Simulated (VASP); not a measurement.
# Ca2ZrN3 (P1) in VASP: single point with PBE

Aim: the single point of Ca2ZrN3 with PBE.

All numbers are computed with VASP 6.6.1; they aren't measurements. Logs are shortened: lines on timing, memory, paths and dates and some standing lists are left out, and cuts for length are marked.

## 1. The cell of the first run

The typed cell holds 6 atoms: a = 3.440 Å, b = 3.650 Å, c = 8.890 Å, α = 84.96°, β = 89.93°, γ = 61.96°.

## 2. Single point, PBE

Contents of INCAR:

```
SYSTEM = Ca2ZrN3
ALGO = Normal ; EDIFF = 1E-6
ENCUT = 520 ; GGA = PE
ISIF = 2 ; ISMEAR = 0
LASPH = .True. ; LCHARG = .False.
LREAL = .False. ; LWAVE = .False.
NBANDS = 32 ; NELM = 100
PREC = Accurate ; SIGMA = 0.1
```

Contents of KPOINTS:

```
k-points
0
Gamma
  12 12 4
  0 0 0
```

Contents of POSCAR:

```
Ca2ZrN3
1.0
    3.4398950648      0.0196853441     -0.0231249439
    1.6975741213      3.2315634290     -0.0219761538
    0.0655236023      0.9078709171      8.8436305228
Ca Zr N
2 1 3
Direct
    0.1337271789      0.0688644442      0.3494985277
    0.4321393470      0.4673930295      0.6903551183
    0.7749966180      0.7815534711      0.9958275953
    0.7114001949      0.9103793510      0.5675391987
    0.0904386104      0.1516876560      0.9184547065
    0.8572980511      0.6201220482      0.4783248537
```

Potentials or basis: VASP PAW PBE potentials, release 64 (Ca_sv, Zr_sv, N).

Command:

```bash
$ cat potpaw_PBE.64/Ca_sv/POTCAR potpaw_PBE.64/Zr_sv/POTCAR potpaw_PBE.64/N/POTCAR > POTCAR
$ mpirun -np 1 vasp_std > vasp.out
```

OUTCAR:

```text
SYSTEM = Ca2ZrN3
   EDIFF = 1E-6
   ENCUT = 520
   GGA = PE
   ISIF = 2
   ISMEAR = 0
   LASPH = .True.
   LREAL = .False.
   NELM = 100
   PREC = Accurate

 ion  position               nearest neighbor table
   1  0.134  0.069  0.349-   6 2.21   6 2.46   6 2.46
   2  0.432  0.467  0.690-   4 2.19   4 2.42   4 2.43   3 3.33   3 3.45   3 3.45
   3  0.775  0.782  0.996-   5 2.17   5 2.17   5 2.21   2 3.33   2 3.45   2 3.45
   4  0.711  0.910  0.568-   6 1.28   2 2.19   2 2.42   2 2.43
   5  0.090  0.152  0.918-   3 2.17   3 2.17   3 2.21
   6  0.857  0.620  0.478-   4 1.28   1 2.21   1 2.46   1 2.46

  LATTYP: Found a triclinic cell.
 ALAT       =     9.1801330211
 B/A-ratio  =     0.3747254109
 C/A-ratio  =     1.2509709242
 COS(alpha) =     0.0003077093
 COS(beta)  =     0.2240629752
 COS(gamma) =     0.9363923517

  Lattice vectors:

 A1 = (  -8.5773642509,  -3.2709341172,   0.0682260416)
 A2 = (  -3.4398950648,  -0.0196853441,   0.0231249439)
 A3 = (  -0.0207767801,  -7.3513124310,  -8.8228031591)

Analysis of symmetry for initial positions (statically):
=====================================================================
 Subroutine PRICEL returns:
 Original cell was already a primitive cell.

 Routine SETGRP: Setting up the symmetry group for a
 triclinic supercell.

 Subroutine GETGRP returns: Found  1 space group operations
 (whereof  1 operations were pure point group operations)
 out of a pool of  2 trial point group operations.

The static configuration has the point symmetry C_1 .

Analysis of symmetry for dynamics (positions and initial velocities):
=====================================================================
 Subroutine PRICEL returns:
 Original cell was already a primitive cell.

 Routine SETGRP: Setting up the symmetry group for a
 triclinic supercell.

 Subroutine GETGRP returns: Found  1 space group operations
 (whereof  1 operations were pure point group operations)
 out of a pool of  2 trial point group operations.

The dynamic configuration has the point symmetry C_1 .

 Subroutine INISYM returns: Found  1 space group operations
 (whereof  1 operations are pure point group operations),
 and found     1 'primitive' translations

----------------------------------------------------------------------------------------

                                     Primitive cell

[... 93 lines left out ...]
   LNONCOLLINEAR =      F non collinear calculations
   LSORBIT =      F    spin-orbit coupling
   LASPH  =      T    aspherical Exc in radial PAW
   ENCUT  =  520.0 eV  38.22 Ry    6.18 a.u.   6.40  6.79 16.53*2*pi/ulx,y,z
   NELM   =    100;   NELMIN=  2; NELMDL= -5     # of ELM steps
   EDIFF  = 0.1E-05   stopping-criterion for ELM
   LREAL  =      F    real-space projection
[... 7 lines left out ...]
   TEBEG  =    0.0;   TEEND  =   0.0 temperature during run
   PSTRESS=    0.0 pullay stress
   NELECT =      47.0000    total number of electrons
   NUPDOWN=      -1.0000    fix difference up-down
   EMIN   =  10.00;   EMAX   =-10.00  energy-range for DOS
   EFERMI =   0.00;   METHOD = LEGACY
   ISMEAR =     0;   SIGMA  =   0.10  broadening in eV -4-tet -1-fermi 0-gaus
   EFERMI_NEDOS =   21; number of points for ismear=-14 and -15
   IALGO  =     38    algorithm
   IMIX   =      4    mixing-type and parameters
     AMIX     =   0.40;   BMIX     =  1.00
     AMIX_MAG =   1.60;   BMIX_MAG =  1.00
  volume/ion in A,a.u.               =      16.34       110.28
  Fermi-wavevector in a.u.,A,eV,Ry     =   1.281223  2.421159 22.334387  1.641531
  Thomas-Fermi vector in A             =   2.413605
   LORBIT       =      0    0 simple, 1 ext, 2 COOP (PROOUT), +10 PAW based schemes
   GGA     = PE    functional components
   LHFCALC =     F    Hartree Fock is set to
   AEXX    =    0.0000 exact exchange contribution
   IVDW    =     0    specifies the selected vdW correction
   LEPSILON=     F    determine dielectric tensor
   LRPA    =     F    only Hartree local field effects (RPA)
 non-spin polarized calculation
 Gauss-broadening in eV      SIGMA  =   0.10
  energy-cutoff  :      520.00
  volume of cell :       98.05
 maximum number of plane-waves:      2665
 NGX is ok and might be reduce to    28

 number of electron      47.0000001 magnetization

 Free energy of the ion-electron system (eV)
  ---------------------------------------------------
  ext. energy  EPLUGINS =         0.00000000
  ---------------------------------------------------
  free energy    TOTEN  =       -41.66966623 eV

  energy without entropy =      -41.65511458  energy(sigma->0) =      -41.66239041

 E-fermi :   5.6137     XC(G=0): -10.1715

 val. band max:        5.6115300581   @ k =  -0.3333   0.5000   0.2500
 cond. band min:       5.6140320320   @ k =   0.0000  -0.3333   0.2500
 fundamental gap:      0.0025019739
 Fermi energy:         5.6137236918

 k-point     1 :       0.0000    0.0000    0.0000
  band No.  band energies     occupation
      1     -43.9284      2.00000
      2     -34.9600      2.00000
      3     -34.9185      2.00000
      4     -22.0068      2.00000
      5     -21.8507      2.00000
      6     -21.8166      2.00000
[... 829 lines left out ...]
     31      10.1780      0.00000
     32      10.3873      0.00000

 [... further k-points ...]

------------------------ aborting loop because EDIFF is reached ----------------------------------------

  FORCE on cell =-STRESS in cart. coord.  units (eV):
  Direction    XX          YY          ZZ          XY          YZ          ZX
  --------------------------------------------------------------------------------------
  -------------------------------------------------------------------------------------
  Total        0.1659163      0.3398146      0.2421840      0.0046426      0.1200187     -0.0055078
  in kB        2.7111339      5.5526971      3.9573767      0.0758622      1.9611494     -0.0899995
  external PRESSURE =       4.0737359 kB  Pullay stress =       0.0000000 kB

 VOLUME and BASIS-vectors are now :
 -----------------------------------------------------------------------------
  energy-cutoff  :      520.00
  volume of cell :       98.05
      direct lattice vectors                 reciprocal lattice vectors
     3.439895065  0.019685344 -0.023124944     0.291673986 -0.153127195  0.013558707
     1.697574121  3.231563429 -0.021976154    -0.001989637  0.310276406 -0.031837666
     0.065523602  0.907870917  8.843630523     0.000757745  0.000370620  0.113032071

 POSITION                                       TOTAL-FORCE (eV/Angst)
 -----------------------------------------------------------------------------------
      0.59981      0.54247      3.08623        -0.001000     -0.014715     -0.052701
      2.32518      2.14567      6.08498         0.000642      0.015718      0.046195
      4.05790      3.44498      8.77163         0.000324     -0.003356      0.013745
      4.02977      3.47121      4.98265        -0.000090      0.112641      0.085003
      0.62878      1.32581      8.11705         0.000174      0.001525     -0.002269
      4.03306      2.45510      4.19668        -0.000050     -0.111814     -0.089973
 -----------------------------------------------------------------------------------
    total drift:                                0.000201     -0.000094     -0.000405

  FREE ENERGIE OF THE ION-ELECTRON SYSTEM (eV)
  ---------------------------------------------------
  free  energy   TOTEN  =       -41.6696662338 eV

  energy  without entropy=      -41.6551145847  energy(sigma->0) =      -41.66239041
```

stdout:

```text
POSCAR found type information on POSCAR CaZrN
 POSCAR found :  3 types and       6 ions
 scaLAPACK will be used
 LDA part: xc-table for (Slater+PW92), standard interpolation
 POSCAR, INCAR and KPOINTS ok, starting setup
 FFT: planning ... GRIDC
 FFT: planning ... GRID_SOFT
 FFT: planning ... GRID
 WAVECAR not read
 entering main loop
```

Wall time 8 min (1 thread of Intel Xeon 6975P-C (Granite Rapids), shared host); peak memory 0.86 GiB.

What came out:

```yaml
Free_energy: -41.6697 eV
Pressure: 0.4 GPa
Largest_force: 0.144 eV/Å
Band_gap_on_the_k_mesh: zero (an odd number of electrons rules out a gap without spin polarisation)
```

Forces in eV/Å, atoms in the order of the input:
```
Ca  -0.001 -0.015 -0.053
Ca   0.001  0.016  0.046
Zr   0.000 -0.003  0.014
N    0.000  0.113  0.085
N    0.000  0.002 -0.002
N    0.000 -0.112 -0.090
```

Levels at points of the mesh, in eV from the Fermi level:
| k point | band 21 | band 22 | band 23 | band 24 | band 25 | band 26 |
| --- | --- | --- | --- | --- | --- | --- |
| (0.00, 0.00, 0.00) | -4.34 | -2.09 | -0.94 | -0.66 | 1.09 | 1.82 |
| (0.50, 0.00, 0.00) | -3.45 | -2.44 | -0.36 | 0.04 | 1.12 | 1.56 |
| (0.00, 0.50, 0.00) | -3.42 | -0.71 | -0.34 | 0.95 | 1.13 | 1.22 |
| (0.50, 0.50, 0.00) | -3.44 | -2.44 | -0.36 | 0.05 | 1.12 | 1.57 |
| (0.00, 0.00, 0.50) | -4.34 | -1.83 | -1.28 | -0.65 | 1.09 | 1.76 |
| (0.50, 0.00, 0.50) | -3.44 | -2.40 | -0.41 | 0.11 | 0.72 | 1.56 |
| (0.00, 0.50, 0.50) | -3.42 | -0.53 | -0.11 | 0.28 | 1.09 | 1.13 |
| (0.50, 0.50, 0.50) | -3.44 | -2.40 | -0.42 | 0.12 | 0.73 | 1.57 |

Caveat: an odd number of electrons without spin polarisation forces a metal; a magnetic or distorted state may lie lower.
